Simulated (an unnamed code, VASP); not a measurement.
**SnO2: VASP beside the unnamed code**

INCAR

```
SYSTEM = SnO2
ALGO = Normal
EDIFF = 1E-7
EDIFFG = -0.002
ENCUT = 600
GGA = PE
GGA_COMPAT = .False.
IBRION = 2
ISIF = 3
ISMEAR = 0
IVDW = 12
LASPH = .True.
LCHARG = .False.
LREAL = .False.
LWAVE = .False.
NELM = 120
NELMIN = 4
NSW = 100
PREC = Accurate
SIGMA = 0.02
```

KPOINTS

```
k-points
0
Gamma
  6 6 8
  0 0 0
```

POSCAR

```
SnO2
1.0
    4.7700000000      0.0000000000      0.0000000000
    0.0000000000      4.7700000000      0.0000000000
    0.0000000000      0.0000000000      3.2100000000
Sn O
2 4
Direct
    0.0000000000      0.0000000000      0.0000000000
    0.5000000000      0.5000000000      0.5000000000
    0.3070000000      0.3070000000      0.0000000000
    0.6930000000      0.6930000000      0.0000000000
    0.1930000000      0.8070000000      0.5000000000
    0.8070000000      0.1930000000      0.5000000000
```

Input for the unnamed code:

```yaml
crystal:
  lattice:
    - [4.77, 0.0, 0.0]
    - [0.0, 4.77, 0.0]
    - [0.0, 0.0, 3.21]
  atoms:
    - { symbol: Sn, position: [0.0, 0.0, 0.0] }
    - { symbol: Sn, position: [0.5, 0.5, 0.5] }
    - { symbol: O, position: [0.307, 0.307, 0.0] }
    - { symbol: O, position: [0.693, 0.693, 0.0] }
    - { symbol: O, position: [0.193, 0.807, 0.5] }
    - { symbol: O, position: [0.807, 0.193, 0.5] }
basis:
  ecutwfc: 420
kpoints:
  mp_grid: { grid: [6, 6, 8] }
hamiltonian:
  xc: pbe
  dispersion: d3bj
  pseudopotentials: { kind: paw, paw: { folder: soft_1 } }
scf:
  occupations: { method: gaussian, width: 0.02 }
output:
  forces: true
  stress: true
  eigenvalues: true
relax:
  adjacent_minimum: "off"
  f_tol: 0.002
  max_steps: 80
  cell: { stress_tol: 0.02 }
```

Alike in both runs: task relaxation of cell and atoms; functional PBE; dispersion D3(BJ); k mesh 6 × 6 × 8; occupations gaussian, width 0.02 eV; no spin polarisation.

|  | VASP | unnamed code |
| --- | --- | --- |
| version | VASP 6.6.1 | unnamed code |
| potentials or method | VASP PAW PBE potentials, release 64 (Sn_d, O) | scalar-relativistic, plane waves, PAW |
| plane-wave cutoff (eV) | 600 | 420 |
| valence electrons in the cell | 52 | 52 |

```csv
,VASP,unnamed code,unnamed code less VASP
"gap on the k mesh at the Fermi level, each at its own relaxed structure (eV)",0.80,0.84,+0.042
relaxed volume (Å³/atom),12.40,12.37,-0.028
relaxed length of the cell vector where the two differ most in proportion (Å),3.234,3.230,-0.0044
```

How long it took:

- unnamed code: 25 s of wall time on 6 threads of an Intel Xeon at 2.5 GHz (Skylake/Cascade Lake), started by `dft run input.yaml --threads 6 --pin off --max-ram 17408MiB --backend cpu --events-out ev --progress --plain --runs-dir out`.

Each time is that of a single run on a shared host, so it is rough. The unnamed code's time covers its whole relaxation, of 8 steps. The unnamed code was a development build.
